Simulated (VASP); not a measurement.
# Hf3C3 in VASP: single point with PBEsol

Aim: the single point of Hf3C3 with PBEsol.

All numbers are computed with VASP 6.6.1; they aren't measurements. Logs are shortened: lines on timing, memory, paths and dates and some standing lists are left out, and cuts for length are marked.

**1. The cell of the first run**

The cell holds a cluster in a box, 6 atoms: a = 10.800 Å, b = 11.100 Å, c = 11.400 Å, α = 90.00°, β = 90.00°, γ = 90.00°.

**2. Single point, PBEsol, collinear spin**

Contents of INCAR:

```
SYSTEM = HfC
  ALGO = Normal
  EDIFF = 1E-6
  ENCUT = 520
  GGA = PS
  GGA_COMPAT = .False.
  ISIF = 2
  ISMEAR = 0
  ISPIN = 2
  LASPH = .True.
  LCHARG = .True.
  LELF = .True.
  LMAXMIX = 4
  LORBIT = 11
  LREAL = .False.
  LVHAR = .True.
  LWAVE = .False.
  MAGMOM = 1.2 1.2 1.2 0.4 0.4 0.4
  NBANDS = 34
  NELM = 200
  PREC = Accurate
  SIGMA = 0.05
```

Contents of KPOINTS:

```
k-points
0
Gamma
  1 1 1
  0 0 0
```

Contents of POSCAR:

```
HfC
1.0
   10.8000000000      0.0000000000      0.0000000000
    0.0000000000     11.1000000000      0.0000000000
    0.0000000000      0.0000000000     11.4000000000
Hf C
3 3
Direct
    0.4048524341      0.4279593403      0.3638120787
    0.4447360233      0.5366156739      0.5832974732
    0.5995437135      0.5915347131      0.4033646387
    0.5518899132      0.4161020958      0.4722003355
    0.5913254086      0.6436171357      0.5698674513
    0.3986847043      0.6032529205      0.4104420084
```

Potentials or basis: VASP PAW PBE potentials, release 64 (Hf_pv, C).

Run with:

```console
cat potpaw_PBE.64/Hf_pv/POTCAR potpaw_PBE.64/C/POTCAR > POTCAR
mpirun -np 1 vasp_gam > vasp.out
```

OUTCAR:

```text
SYSTEM = HfC
   EDIFF = 1E-6
   ENCUT = 520
   GGA = PS
   ISIF = 2
   ISMEAR = 0
   ISPIN = 2
   LASPH = .True.
   LORBIT = 11
   LREAL = .False.
   NELM = 200
   PREC = Accurate

 ion  position               nearest neighbor table
   1  0.405  0.428  0.364-   4 2.02   6 2.02   2 2.81   3 2.81
   2  0.445  0.537  0.583-   5 1.99   6 2.16   4 2.18   3 2.72   1 2.81
   3  0.600  0.592  0.403-   5 1.99   4 2.16   6 2.17   2 2.72   1 2.81
   4  0.552  0.416  0.472-   1 2.02   3 2.16   2 2.18
   5  0.591  0.644  0.570-   2 1.99   3 1.99
   6  0.399  0.603  0.410-   1 2.02   2 2.16   3 2.17

  LATTYP: Found a simple orthorhombic cell.
 ALAT       =    10.8000000000
 B/A-ratio  =     1.0277777778
 C/A-ratio  =     1.0555555556

  Lattice vectors:

 A1 = (  10.8000000000,   0.0000000000,   0.0000000000)
 A2 = (   0.0000000000,  11.1000000000,   0.0000000000)
 A3 = (   0.0000000000,   0.0000000000,  11.4000000000)

Analysis of symmetry for initial positions (statically):
=====================================================================
 Subroutine PRICEL returns:
 Original cell was already a primitive cell.

 Routine SETGRP: Setting up the symmetry group for a
 simple orthorhombic supercell.

 Subroutine GETGRP returns: Found  1 space group operations
 (whereof  1 operations were pure point group operations)
 out of a pool of  8 trial point group operations.

The static configuration has the point symmetry C_1 .

Analysis of symmetry for dynamics (positions and initial velocities):
=====================================================================
 Subroutine PRICEL returns:
 Original cell was already a primitive cell.

 Routine SETGRP: Setting up the symmetry group for a
 simple orthorhombic supercell.

 Subroutine GETGRP returns: Found  1 space group operations
 (whereof  1 operations were pure point group operations)
 out of a pool of  8 trial point group operations.

The dynamic configuration has the point symmetry C_1 .

Analysis of structural, dynamic, and magnetic symmetry:
=====================================================================
 Subroutine PRICEL returns:
 Original cell was already a primitive cell.

 Routine SETGRP: Setting up the symmetry group for a
 simple orthorhombic supercell.

 Subroutine GETGRP returns: Found  1 space group operations
 (whereof  1 operations were pure point group operations)
 out of a pool of  8 trial point group operations.

The overall configuration has the point symmetry C_1 .

 Subroutine INISYM returns: Found  1 space group operations
 (whereof  1 operations are pure point group operations),
 and found     1 'primitive' translations

----------------------------------------------------------------------------------------

                                     Primitive cell

  volume of cell :    1366.6320

  direct lattice vectors                    reciprocal lattice vectors
    10.800000000  0.000000000  0.000000000     0.092592593  0.000000000  0.000000000
     0.000000000 11.100000000  0.000000000     0.000000000  0.090090090  0.000000000
     0.000000000  0.000000000 11.400000000     0.000000000  0.000000000  0.087719298

  length of vectors
    10.800000000 11.100000000 11.400000000     0.092592593  0.090090090  0.087719298

  position of ions in fractional coordinates (direct lattice)
     0.404852434  0.427959340  0.363812079
     0.444736023  0.536615674  0.583297473
     0.599543713  0.591534713  0.403364639
     0.551889913  0.416102096  0.472200335
     0.591325409  0.643617136  0.569867451
     0.398684704  0.603252920  0.410442008

  ion indices of the primitive-cell ions
   primitive index   ion index
                 1           1
                 2           2
                 3           3
                 4           4
                 5           5
                 6           6

----------------------------------------------------------------------------------------

 KPOINTS: k-points

Automatic generation of k-mesh.
 Grid dimensions read from file:
 generate k-points for:    1    1    1

 Generating k-lattice:

  Cartesian coordinates                     Fractional coordinates (reciprocal lattice)
     0.092592593  0.000000000  0.000000000     1.000000000  0.000000000  0.000000000
     0.000000000  0.090090090  0.000000000     0.000000000  1.000000000  0.000000000
     0.000000000  0.000000000  0.087719298     0.000000000  0.000000000  1.000000000

  Length of vectors
     0.092592593  0.090090090  0.087719298

  Shift w.r.t. Gamma in fractional coordinates (k-lattice)
     0.000000000  0.000000000  0.000000000

 Subroutine IBZKPT returns following result:
 ===========================================

 Found      1 irreducible k-points:

 Following reciprocal coordinates:
            Coordinates               Weight
  0.000000  0.000000  0.000000      1.000000
   k-points           NKPTS =      1   k-points in BZ     NKDIM =      1   number of bands    NBANDS=     34
   number of dos      NEDOS =    301   number of ions     NIONS =      6
   total plane-waves  NPLWV = 604800
   dimension x,y,z NGX =    80 NGY =   84 NGZ =   90
   dimension x,y,z NGXF=   160 NGYF=  168 NGZF=  180
   ions per type =               3   3
   NGX,Y,Z   is equivalent  to a cutoff of  12.31, 12.58, 13.12 a.u.
   NGXF,Y,Z  is equivalent  to a cutoff of  24.63, 25.16, 26.25 a.u.
 SYSTEM =  HfC
   PREC   = accura    normal or accurate (medium, high low for compatibility)
   ISTART =      0    job   : 0-new  1-cont  2-samecut
   ICHARG =      2    charge: 1-file 2-atom 10-const
   ISPIN  =      2    spin polarized calculation?
   LNONCOLLINEAR =      F non collinear calculations
   LSORBIT =      F    spin-orbit coupling
   LASPH  =      T    aspherical Exc in radial PAW
   ENCUT  =  520.0 eV  38.22 Ry    6.18 a.u.  20.08 20.64 21.20*2*pi/ulx,y,z
   NELM   =    200;   NELMIN=  2; NELMDL= -5     # of ELM steps
   EDIFF  = 0.1E-05   stopping-criterion for ELM
   LREAL  =      F    real-space projection
   EDIFFG = 0.1E-04   stopping-criterion for IOM
   NSW    =      0    number of steps for IOM
   IBRION =     -1    ionic relax: 0-MD 1-quasi-New 2-CG
   NFREE  =      0    steps in history (QN), initial steepest desc. (CG)
   ISIF   =      2    stress and relaxation
   ISYM   =      2    0-nonsym 1-usesym 2-fastsym
   POTIM  = 0.5000    time-step for ionic-motion
   TEBEG  =    0.0;   TEEND  =   0.0 temperature during run
   PSTRESS=    0.0 pullay stress
   NELECT =      42.0000    total number of electrons
   NUPDOWN=      -1.0000    fix difference up-down
   EMIN   =  10.00;   EMAX   =-10.00  energy-range for DOS
   EFERMI =   0.00;   METHOD = LEGACY
   ISMEAR =     0;   SIGMA  =   0.05  broadening in eV -4-tet -1-fermi 0-gaus
   EFERMI_NEDOS =   21; number of points for ismear=-14 and -15
   IALGO  =     38    algorithm
   IMIX   =      4    mixing-type and parameters
     AMIX     =   0.40;   BMIX     =  1.00
     AMIX_MAG =   1.60;   BMIX_MAG =  1.00
  volume/ion in A,a.u.               =     227.77      1537.08
  Fermi-wavevector in a.u.,A,eV,Ry     =   0.512791  0.969035  3.577720  0.262955
  Thomas-Fermi vector in A             =   1.526948
   LORBIT       =     11    0 simple, 1 ext, 2 COOP (PROOUT), +10 PAW based schemes
   GGA     = PS    functional components
   LHFCALC =     F    Hartree Fock is set to
   AEXX    =    0.0000 exact exchange contribution
   IVDW    =     0    specifies the selected vdW correction
   LEPSILON=     F    determine dielectric tensor
   LRPA    =     F    only Hartree local field effects (RPA)
 spin polarized calculation
 Gauss-broadening in eV      SIGMA  =   0.05
  energy-cutoff  :      520.00
  volume of cell :     1366.63
 maximum number of plane-waves:     18406
   NGX = 41   NGY = 41   NGZ = 43

 number of electron      42.0000001 magnetization       1.9999914

 Free energy of the ion-electron system (eV)
  ---------------------------------------------------
  ext. energy  EPLUGINS =         0.00000000
  ---------------------------------------------------
  free energy    TOTEN  =       -47.23092559 eV

  energy without entropy =      -47.23092559  energy(sigma->0) =      -47.23092559

 E-fermi :  -3.0657     XC(G=0):  -1.7310

 val. band max:       -3.3446638061   @ k =   0.0000   0.0000   0.0000
 cond. band min:      -2.8322963246   @ k =   0.0000   0.0000   0.0000
 fundamental gap:      0.5123674815
 Fermi energy:        -3.0656872836

 spin component 1

 k-point     1 :       0.0000    0.0000    0.0000
  band No.  band energies     occupation
      1     -34.4388      1.00000
      2     -34.1123      1.00000
      3     -33.8903      1.00000
      4     -33.7817      1.00000
      5     -33.5155      1.00000
      6     -33.4095      1.00000
[... 25 lines left out ...]
     32      -0.1049      0.00000
     33       0.1903      0.00000
 Fermi energy:        -3.0656872836

 spin component 2

 k-point     1 :       0.0000    0.0000    0.0000
  band No.  band energies     occupation
      1     -34.3219      1.00000
      2     -33.8076      1.00000
      3     -33.7675      1.00000
      4     -33.5538      1.00000
      5     -33.3951      1.00000
      6     -33.3514      1.00000
[... 25 lines left out ...]
     32       0.1274      0.00000
     33       0.3956      0.00000
 [bands above 33 left out]

------------------------ aborting loop because EDIFF is reached ----------------------------------------

  FORCE on cell =-STRESS in cart. coord.  units (eV):
  Direction    XX          YY          ZZ          XY          YZ          ZX
  --------------------------------------------------------------------------------------
  -------------------------------------------------------------------------------------
  Total       -0.2137002     -0.0381374     -0.2530657     -0.0476255      0.0165814      0.0975196
  in kB       -0.2505324     -0.0447105     -0.2966828     -0.0558340      0.0194393      0.1143275
  external PRESSURE =      -0.1973086 kB  Pullay stress =       0.0000000 kB

 VOLUME and BASIS-vectors are now :
 -----------------------------------------------------------------------------
  energy-cutoff  :      520.00
  volume of cell :     1366.63
      direct lattice vectors                 reciprocal lattice vectors
    10.800000000  0.000000000  0.000000000     0.092592593  0.000000000  0.000000000
     0.000000000 11.100000000  0.000000000     0.000000000  0.090090090  0.000000000
     0.000000000  0.000000000 11.400000000     0.000000000  0.000000000  0.087719298

 POSITION                                       TOTAL-FORCE (eV/Angst)
 -----------------------------------------------------------------------------------
      4.37241      4.75035      4.14746         0.033198      0.024507      0.028233
      4.80315      5.95643      6.64959         0.032139     -0.017823     -0.132095
      6.47507      6.56604      4.59836        -0.112996     -0.058711      0.055255
      5.96041      4.61873      5.38308         0.002176      0.022308      0.011921
      6.38631      7.14415      6.49649         0.024242      0.033642      0.028358
      4.30579      6.69611      4.67904         0.021241     -0.003923      0.008328
 -----------------------------------------------------------------------------------
    total drift:                                0.000116      0.000372      0.000125

  FREE ENERGIE OF THE ION-ELECTRON SYSTEM (eV)
  ---------------------------------------------------
  free  energy   TOTEN  =       -47.2309255905 eV

  energy  without entropy=      -47.2309255905  energy(sigma->0) =      -47.23092559

 total charge

# of ion       s       p       d       tot
------------------------------------------
    1        0.461   6.237   1.922   8.621
    2        0.398   6.318   2.011   8.727
    3        0.398   6.318   2.009   8.725
    4        0.912   1.413   0.000   2.324
    5        0.942   1.381   0.000   2.323
    6        0.911   1.413   0.000   2.324
--------------------------------------------------
tot          4.022  23.080   5.942  33.043

 magnetization (x)

# of ion       s       p       d       tot
------------------------------------------
    1        0.025   0.029   0.503   0.557
    2        0.011   0.018   0.076   0.104
    3        0.011   0.018   0.076   0.104
    4        0.010   0.099   0.000   0.109
    5        0.015   0.198   0.000   0.213
    6        0.009   0.098   0.000   0.107
--------------------------------------------------
tot          0.081   0.459   0.655   1.194
```

Wall time 7.6 min (1 thread of Intel Xeon (Emerald Rapids), shared host); peak memory 1.4 GiB.

Results:

```
Free energy                                           : -47.2309 eV
Largest force                                         : 0.139 eV/Å
Gap between the frontier levels                       : 0.51 eV
Net moment                                            : 2.00 μB per cell
Site moments                                          : Hf +0.56, +0.10 (each value once); C +0.11, +0.21 (each value once) μB
Valence electrons inside the program's atomic spheres : Hf 8.62, 8.73, 8.72; C 2.32
```

Forces in eV/Å, atoms in the order of the input:
```
Hf   0.033  0.025  0.028
Hf   0.032 -0.018 -0.132
Hf  -0.113 -0.059  0.055
C    0.002  0.022  0.012
C    0.024  0.034  0.028
C    0.021 -0.004  0.008
```

Caveat: the PAW data sets were made with another functional, which shifts forces and pressure a little; spin-orbit coupling is left out, which moves the levels of the heavy elements.
